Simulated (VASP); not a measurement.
A run of VASP 6.6.1 is set up as follows.

Contents of POSCAR:

```
HfO2
1.0
    3.6124595918      0.0000000000      0.0000000000
    0.0000000000      3.6124595918      0.0000000000
    0.0000000000      0.0000000000      5.2542466510
Hf O
2 4
Direct
    0.5000000000      0.5000000000      0.5000000000
    0.0000000000      0.0000000000      0.0000000000
    0.0000000000      0.5000000000      0.6906206922
    0.5000000000      0.0000000000      0.8093793078
    0.5000000000      0.0000000000      0.3093793078
    0.0000000000      0.5000000000      0.1906206922
```

File INCAR.step1:

```
SYSTEM = HfO2
  PREC = Accurate
  ENCUT = 520
  EDIFF = 1E-5
  ISMEAR = 0
  SIGMA = 0.01
  LREAL = .FALSE.
  LASPH = .TRUE.
  NELM = 100
  ALGO = Normal
  ISIF = 2
  LWAVE = .TRUE.
  LCHARG = .FALSE.
  GGA = PE
  NBANDS = 31
  KPAR = 2
```

INCAR.step2

```
SYSTEM = HfO2
  PREC = Accurate
  ENCUT = 520
  EDIFF = 1E-6
  ISMEAR = 0
  SIGMA = 0.01
  LREAL = .FALSE.
  LASPH = .TRUE.
  NELM = 100
  ALGO = Normal
  ISIF = 2
  LWAVE = .FALSE.
  LCHARG = .FALSE.
  GGA = PE
  LHFCALC = .TRUE.
  HFSCREEN = 0.2079
  PRECFOCK = Fast
  ISTART = 1
  NBANDS = 31
  KPAR = 2
```

The input KPOINTS:

```
Automatic mesh
0
G
  4 4 4
  0 0 0
```

Potentials or basis: VASP PAW PBE potentials, release 64 (Hf_pv, O).

The run is started by

```console
$ cat potpaw_PBE.64/Hf_pv/POTCAR potpaw_PBE.64/O/POTCAR > POTCAR
$ cp INCAR.step1 INCAR
$ mpirun -np 2 vasp_std > vasp.out
$ cp INCAR.step2 INCAR
$ mpirun -np 2 vasp_std > vasp.out
```

Q: What does it give for the largest force?

A: 0.070 eV/Å.

Q: What does it give for the band gap on the k mesh?

A: 6.25 eV (least direct gap 6.33 eV).

Forces on the atoms (eV/Å):
```
Hf   0.000  0.000  0.000
Hf   0.000  0.000  0.000
O    0.000  0.000 -0.070
O    0.000  0.000  0.070
O    0.000  0.000  0.070
O    0.000  0.000 -0.070
```

Caveat: the k points lie up to 0.43 Å⁻¹ apart; the cell differs from its parent crystal (strain +1.0%); the PAW data sets were made with another functional, which shifts forces and pressure a little; spin-orbit coupling is left out, which moves the levels of the heavy elements. A k mesh can miss the band edges.

Time and hardware: the HSE06 single point behind this (6 atoms in its input) took 9.4 min on 2 MPI ranks of Intel Xeon 6975P-C (Granite Rapids). The host was shared with other jobs, which can slow a run.
